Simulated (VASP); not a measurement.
# AlN (I-4m2) in VASP: further runs

Runs on AlN. Level: PBE. Tasks: relaxation of the atoms, single point.

All numbers are computed with VASP 6.6.1; they aren't measurements. Logs are shortened: lines on timing, memory, paths and dates and some standing lists are left out, and cuts for length are marked.

## Step 1: The cell of the first run

Symmetry: I-4m2, No. 119, tetragonal system. Conventional cell: a = 3.097 Å, b = 3.097 Å, c = 4.469 Å, α = 90.00°, β = 90.00°, γ = 90.00°. Within 2.5 Å of Al (site symmetry -4m2) lie 4 N at 1.91 Å. Within 2.5 Å of N (site symmetry -4m2) lie 4 Al at 1.91 Å.

## Step 2: Relaxation of the atoms, PBE (strained cell)

Contents of INCAR:

```
SYSTEM = AlN
PREC = Accurate
ENCUT = 520
EDIFF = 1E-7
ISMEAR = 0
SIGMA = 0.02
LREAL = .False.
LASPH = .True.
NELM = 120
ALGO = Normal
ISIF = 2
LWAVE = .False.
LCHARG = .False.
GGA = PE
IBRION = 2
NSW = 60
EDIFFG = -0.002
GGA_COMPAT = .False.
NELMIN = 4
```

Contents of KPOINTS:

```
Automatic mesh
0
Gamma
  8 8 8
  0 0 0
```

Contents of POSCAR:

```
AlN
1.0
    0.0000000000      2.1901798561      2.2342748304
    2.1901798561      0.0000000000      2.2342748304
    2.1901798561      2.1901798561      0.0000000000
Al N
1 1
Direct
    0.0000000000      0.0000000000      0.0000000000
    0.2500000000      0.2500000000      0.2500000000
```

Potentials or basis: VASP PAW PBE potentials, release 64 (Al, N).

The run is started by

```
cat potpaw_PBE.64/Al/POTCAR potpaw_PBE.64/N/POTCAR > POTCAR
mpirun -np 1 vasp_std > vasp.out
```

OUTCAR:

```text
SYSTEM = AlN
   PREC = Accurate
   ENCUT = 520
   EDIFF = 1E-7
   ISMEAR = 0
   LREAL = .False.
   LASPH = .True.
   NELM = 120
   ISIF = 2
   GGA = PE
   IBRION = 2
   NSW = 60
   EDIFFG = -0.002
   NELMIN = 4

 ion  position               nearest neighbor table
   1  0.000  0.000  0.000-   2 1.91   2 1.91   2 1.91   2 1.91
   2  0.250  0.250  0.250-   1 1.91   1 1.91   1 1.91   1 1.91

  LATTYP: Found a body centered tetragonal cell.
 ALAT       =     3.0973820565
 C/A-ratio  =     1.4426859778

  Lattice vectors:

 A1 = (  -2.1901798561,   0.0000000000,   2.2342748304)
 A2 = (   2.1901798561,   0.0000000000,   2.2342748304)
 A3 = (   0.0000000000,   2.1901798561,  -2.2342748304)

Analysis of symmetry for initial positions (statically):
=====================================================================
 Subroutine PRICEL returns:
 Original cell was already a primitive cell.

 Routine SETGRP: Setting up the symmetry group for a
 body centered tetragonal supercell.

 Subroutine GETGRP returns: Found  8 space group operations
 (whereof  8 operations were pure point group operations)
 out of a pool of 16 trial point group operations.

The static configuration has the point symmetry D_2d.

Analysis of symmetry for dynamics (positions and initial velocities):
=====================================================================
 Subroutine PRICEL returns:
 Original cell was already a primitive cell.

 Routine SETGRP: Setting up the symmetry group for a
 body centered tetragonal supercell.

 Subroutine GETGRP returns: Found  8 space group operations
 (whereof  8 operations were pure point group operations)
 out of a pool of 16 trial point group operations.

The dynamic configuration has the point symmetry D_2d.

 Subroutine INISYM returns: Found  8 space group operations
 (whereof  8 operations are pure point group operations),
 and found     1 'primitive' translations

----------------------------------------------------------------------------------------

                                     Primitive cell

  volume of cell :      21.4351

[... 87 lines left out ...]
   NELM   =    120;   NELMIN=  4; NELMDL= -5     # of ELM steps
   EDIFF  = 0.1E-06   stopping-criterion for ELM
   LREAL  =      F    real-space projection
   EDIFFG = -.2E-02   stopping-criterion for IOM
   NSW    =     60    number of steps for IOM
   IBRION =      2    ionic relax: 0-MD 1-quasi-New 2-CG
   NFREE  =      1    steps in history (QN), initial steepest desc. (CG)
   ISIF   =      2    stress and relaxation
   ISYM   =      2    0-nonsym 1-usesym 2-fastsym
   POTIM  = 0.5000    time-step for ionic-motion
   TEBEG  =    0.0;   TEEND  =   0.0 temperature during run
   PSTRESS=    0.0 pullay stress
   NELECT =       8.0000    total number of electrons
   NUPDOWN=      -1.0000    fix difference up-down
   EMIN   =  10.00;   EMAX   =-10.00  energy-range for DOS
   EFERMI =   0.00;   METHOD = LEGACY
   ISMEAR =     0;   SIGMA  =   0.02  broadening in eV -4-tet -1-fermi 0-gaus
   EFERMI_NEDOS =   21; number of points for ismear=-14 and -15
   IALGO  =     38    algorithm
   IMIX   =      4    mixing-type and parameters
     AMIX     =   0.40;   BMIX     =  1.00
     AMIX_MAG =   1.60;   BMIX_MAG =  1.00
  volume/ion in A,a.u.               =      10.72        72.33
  Fermi-wavevector in a.u.,A,eV,Ry     =   1.178681  2.227383 18.902408  1.389288
  Thomas-Fermi vector in A             =   2.315005
   LORBIT       =      0    0 simple, 1 ext, 2 COOP (PROOUT), +10 PAW based schemes
   GGA     = PE    functional components
   LHFCALC =     F    Hartree Fock is set to
   AEXX    =    0.0000 exact exchange contribution
   IVDW    =     0    specifies the selected vdW correction
   LEPSILON=     F    determine dielectric tensor
   LRPA    =     F    only Hartree local field effects (RPA)
 conjugate gradient relaxation of ions
 non-spin polarized calculation
 Gauss-broadening in eV      SIGMA  =   0.02
  energy-cutoff  :      520.00
  volume of cell :       21.44
 maximum number of plane-waves:       590
   NGX = 11   NGY = 11   NGZ = 11

 number of electron       8.0000001 magnetization

 Free energy of the ion-electron system (eV)
  ---------------------------------------------------
  ext. energy  EPLUGINS =         0.00000000
  ---------------------------------------------------
  free energy    TOTEN  =       -14.84448260 eV

  energy without entropy =      -14.84448260  energy(sigma->0) =      -14.84448260

 E-fermi :   5.8453     XC(G=0): -10.8106

 val. band max:        5.7353018868   @ k =   0.0000   0.0000   0.0000
 cond. band min:       8.9810360080   @ k =   0.5000   0.0000   0.5000
 fundamental gap:      3.2457341212
 Fermi energy:         5.8453099831

 k-point     1 :       0.0000    0.0000    0.0000
  band No.  band energies     occupation
      1      -9.1120      2.00000
      2       5.6492      2.00000
      3       5.7353      2.00000
      4       5.7353      2.00000
      5       9.6507      0.00000
      6      17.9808      0.00000
      7      17.9808      0.00000
      8      18.0030      0.00000
[... 243 lines left out ...]
 k-point    24 :       0.3750    0.0000    0.1250
  band No.  band energies     occupation
      1      -7.6219      2.00000
      2       1.3445      2.00000
      3       4.8772      2.00000
      4       4.9789      2.00000
      5      12.6093      0.00000
      6      15.3244      0.00000
      7      17.0768      0.00000
      8      17.8720      0.00000

 [... further k-points ...]

------------------------ aborting loop because EDIFF is reached ----------------------------------------

  FORCE on cell =-STRESS in cart. coord.  units (eV):
  Direction    XX          YY          ZZ          XY          YZ          ZX
  --------------------------------------------------------------------------------------
  -------------------------------------------------------------------------------------
  Total       -0.0246873     -0.0246873     -0.4043548      0.0000000     -0.0000000     -0.0000000
  in kB       -1.8452651     -1.8452651    -30.2236569      0.0000000     -0.0000000     -0.0000000
  external PRESSURE =     -11.3047290 kB  Pullay stress =       0.0000000 kB

 VOLUME and BASIS-vectors are now :
 -----------------------------------------------------------------------------
  energy-cutoff  :      520.00
  volume of cell :       21.44
      direct lattice vectors                 reciprocal lattice vectors
     0.000000000  2.190179856  2.234274830    -0.228291754  0.228291754  0.223786256
     2.190179856  0.000000000  2.234274830     0.228291754 -0.228291754  0.223786256
     2.190179856  2.190179856  0.000000000     0.228291754  0.228291754 -0.223786256

 POSITION                                       TOTAL-FORCE (eV/Angst)
 -----------------------------------------------------------------------------------
      0.00000      0.00000      0.00000        -0.000000     -0.000000     -0.000000
      1.09509      1.09509      1.11714         0.000000      0.000000      0.000000
 -----------------------------------------------------------------------------------
    total drift:                               -0.000000     -0.000000     -0.000000

  FREE ENERGIE OF THE ION-ELECTRON SYSTEM (eV)
  ---------------------------------------------------
  free  energy   TOTEN  =       -14.8444826041 eV

  energy  without entropy=      -14.8444826041  energy(sigma->0) =      -14.84448260

 reached required accuracy - stopping structural energy minimisation
```

OSZICAR:

```text
N       E                     dE             d eps       ncg     rms          rms(c)
DAV:   1     0.107968775406E+02    0.10797E+02   -0.40403E+03   960   0.820E+02
DAV:   2    -0.165925243911E+02   -0.27389E+02   -0.26773E+02  1280   0.144E+02
DAV:   3    -0.171700505153E+02   -0.57753E+00   -0.57753E+00  1112   0.266E+01
DAV:   4    -0.171719189956E+02   -0.18685E-02   -0.18685E-02  1440   0.143E+00
DAV:   5    -0.171719229982E+02   -0.40026E-05   -0.40026E-05  1096   0.523E-02    0.849E+00
DAV:   6    -0.148583959996E+02    0.23135E+01   -0.13633E+01  1016   0.236E+01    0.290E+00
DAV:   7    -0.148506506866E+02    0.77453E-02   -0.98999E-02   976   0.335E+00    0.197E+00
DAV:   8    -0.148447086601E+02    0.59420E-02   -0.19297E-02  1048   0.192E+00    0.416E-01
DAV:   9    -0.148443739485E+02    0.33471E-03   -0.86638E-04  1376   0.236E-01    0.208E-01
DAV:  10    -0.148444840503E+02   -0.11010E-03   -0.27998E-04  1008   0.143E-01    0.337E-02
DAV:  11    -0.148444824829E+02    0.15674E-05   -0.63679E-06  1232   0.201E-02    0.156E-02
DAV:  12    -0.148444825972E+02   -0.11427E-06   -0.12777E-06  1016   0.108E-02    0.952E-04
DAV:  13    -0.148444826041E+02   -0.69284E-08   -0.14958E-08   648   0.121E-03
   1 F= -.14844483E+02 E0= -.14844483E+02  d E =-.148445E+02
```

It took 8.3 s on 1 thread of Intel Xeon (Emerald Rapids), shared host; peak memory 0.13 GiB.

What came out:

* Free energy: -14.8445 eV
* Pressure after relaxing: -1.1 GPa
* Band gap on the k mesh: 3.25 eV (least direct gap 3.92 eV)

Final structure:
```yaml
crystal:
  lattice:
    - [0.00000, 2.19018, 2.23427]
    - [2.19018, 0.00000, 2.23427]
    - [2.19018, 2.19018, 0.00000]
  atoms:
    - { symbol: Al, position: [0.00000, 0.00000, 0.00000] }
    - { symbol: N, position: [0.25000, 0.25000, 0.25000] }
```

Caveat: the cell differs from its parent crystal (strained cell).

## Step 3: Single point, PBE (strained cell)

Contents of INCAR:

```
SYSTEM = AlN
ALGO = Normal
EDIFF = 1E-6
ENCUT = 600
GGA = PE
GGA_COMPAT = .FALSE.
ISIF = 2
ISMEAR = 0
LASPH = .TRUE.
LCHARG = .FALSE.
LREAL = .FALSE.
LWAVE = .FALSE.
NBANDS = 11
NELM = 120
PREC = Accurate
SIGMA = 0.02
```

Contents of KPOINTS:

```
k-points
0
G
  8 8 8
  0 0 0
```

POSCAR is that of step 2.

Potentials or basis: VASP PAW PBE potentials, release 64 (Al, N).

The run is started by

```
cat potpaw_PBE.64/Al/POTCAR potpaw_PBE.64/N/POTCAR > POTCAR
mpirun -np 1 vasp_std > vasp.out
```

Wall time 20 s (1 thread of Intel Xeon 8481C, shared host); peak memory 0.15 GiB.

The run converged. Its results:

```yaml
Free_energy: -14.8460 eV
Pressure: -1.3 GPa
Band_gap_on_the_k_mesh: 3.25 eV (least direct gap 3.92 eV)
```

Stress tensor (GPa, compression positive):
```
-0.32  0.00  0.00
 0.00 -0.32  0.00
 0.00  0.00 -3.16
```

Levels at points of the mesh, in eV from the valence-band top:
| k point | band 2 | band 3 | band 4 | band 5 | band 6 | band 7 |
| --- | --- | --- | --- | --- | --- | --- |
| (0.00, 0.00, 0.00) | -0.09 | 0.00 | 0.00 | 3.92 | 12.25 | 12.25 |
| (0.50, 0.00, 0.00) | -5.77 | -0.59 | -0.42 | 7.08 | 9.64 | 10.78 |
| (0.50, 0.50, 0.00) | -4.97 | -1.67 | -1.67 | 3.34 | 8.62 | 13.32 |
| (0.50, 0.00, 0.50) | -4.78 | -1.83 | -1.82 | 3.25 | 8.31 | 13.66 |

Caveat: the cell differs from its parent crystal (strained cell). A k mesh can miss the band edges.

## Step 4: Relaxation of the atoms, PBE (strained cell)

Contents of INCAR:

```
PREC = Accurate
ENCUT = 520
EDIFF = 1E-7
ISMEAR = 0
SIGMA = 0.02
LREAL = F
LASPH = T
NELM = 120
ALGO = Normal
ISIF = 2
LWAVE = F
LCHARG = F
GGA = PE
IBRION = 2
NSW = 60
EDIFFG = -0.002
GGA_COMPAT = F
NELMIN = 4
```

Contents of KPOINTS:

```
Automatic mesh
0
Gamma
  8 8 8
```

Contents of POSCAR:

```
AlN
1.0
    0.0000000000      2.1930012806      2.2342748304
    2.1930012806      0.0000000000      2.2342748304
    2.1930012806      2.1930012806      0.0000000000
Al N
1 1
Direct
    0.0000000000      0.0000000000      0.0000000000
    0.2500000000      0.2500000000      0.2500000000
```

The run is started by

```
cat potpaw_PBE.64/Al/POTCAR potpaw_PBE.64/N/POTCAR > POTCAR
mpirun -np 1 vasp_std > vasp.out
```

It took 9.8 s on 1 thread of Intel Xeon 8481C, shared host; peak memory 0.13 GiB.

It converged, with:

```yaml
Free_energy: -14.8444 eV
Pressure_after_relaxing: -1.6 GPa
Band_gap_on_the_k_mesh: 3.25 eV (least direct gap 3.90 eV)
```

Stress tensor (GPa, compression positive):
```
-0.73  0.00  0.00
 0.00 -0.73  0.00
 0.00  0.00 -3.38
```

Final structure:
```
CELL_PARAMETERS angstrom
0.00000 2.19300 2.23427
2.19300 0.00000 2.23427
2.19300 2.19300 0.00000
ATOMIC_POSITIONS crystal
Al 0.00000 0.00000 0.00000
N 0.25000 0.25000 0.25000
```

Levels at points of the mesh, in eV from the valence-band top:
```
           k point  band 1  band 2  band 3  band 4  band 5  band 6  band 7  band 8
(0.00, 0.00, 0.00)  -14.83   -0.08    0.00    0.00    3.90   12.22   12.22   12.24
(0.50, 0.00, 0.00)  -12.87   -5.75   -0.58   -0.43    7.06    9.63   10.78   11.09
(0.50, 0.50, 0.00)  -12.32   -4.95   -1.67   -1.67    3.33    8.59   13.30   15.42
(0.50, 0.00, 0.50)  -12.24   -4.78   -1.82   -1.81    3.25    8.30   13.62   15.01
```

Caveat: the cell differs from its parent crystal (strained cell). A k mesh can miss the band edges.

## Step 5: The runs side by side

| task | cell | cutoff (eV) | gap on the mesh (eV) | pressure (GPa) |
| --- | --- | --- | --- | --- |
| relaxation of the atoms | atoms relaxed from a = 3.129, b = 3.129, c = 3.097 Å, angles 60.3, 60.3, 59.3°, 2 atoms | 520 | 3.25 | -1.1 |
| single point | a = 3.129, b = 3.129, c = 3.097 Å, angles 60.3, 60.3, 59.3°, 2 atoms | 600 | 3.25 | -1.3 |
| relaxation of the atoms | atoms relaxed from a = 3.131, b = 3.131, c = 3.101 Å, angles 60.3, 60.3, 59.4°, 2 atoms | 520 | 3.25 | -1.6 |

Alike in all rows: level PBE; potentials or basis VASP PAW PBE potentials, release 64 (Al, N); no spin polarisation; k mesh 8 × 8 × 8; smearing gaussian 0.02 eV.

Absolute energies hang on the potentials; compare differences alone.
